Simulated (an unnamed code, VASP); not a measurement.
## W: VASP beside the unnamed code

```xyz
5
Lattice="4.5020 0.0000 0.0000 -2.2510 3.8989 0.0000 0.0000 0.0000 19.6759" Properties=species:S:1:pos:R:3 pbc="T T T"
W     3.3765    0.6498    8.0000
W    -1.1255    3.2491    8.9190
W     1.1255    1.9494    9.8379
W     3.3765    0.6498   10.7569
W    -1.1255    3.2491   11.6759
```

Alike in both runs: task single point; functional PBE; k mesh 9 × 9 × 1; occupations fermi-dirac, width 0.08 eV; no spin polarisation.

```csv
,VASP,unnamed code
version,VASP 6.6.1,unnamed code
potentials or method,"VASP PAW PBE potentials, release 64 (W_sv), cutoff 520 eV","all-electron LAPW, scalar-relativistic"
```

VASP gave:

| Quantity | Value |
| --- | --- |
| rms of the force components (eV/Å) | 1.198 |

Q: Estimate the unnamed code's values.

A: rms of the force components (eV/Å): 1.203.

Atom by atom the forces differ by 0.004 eV/Å (rms over components). The unnamed code ran all-electron here, and VASP with PAW potentials.

Neither program's run includes spin-orbit coupling.

Run times:

|  | VASP | unnamed code |
| --- | --- | --- |
| wall time | not given | 63 s |
| run on | 1 core | 2 threads |
| processor | Intel Xeon 6975P-C (Granite Rapids) | AMD EPYC 9R45 (Zen 5) |
| launch command | `mpirun -np 1 vasp_std > vasp.out` | `dft run input.yaml --threads 2 --pin off --max-ram 4096MiB --backend cpu --events-out ev --progress --plain --runs-dir out` |

Each time is that of a single run on a host shared with other jobs, which can slow it. A time includes anything else that the run computed. The unnamed code was a development build.
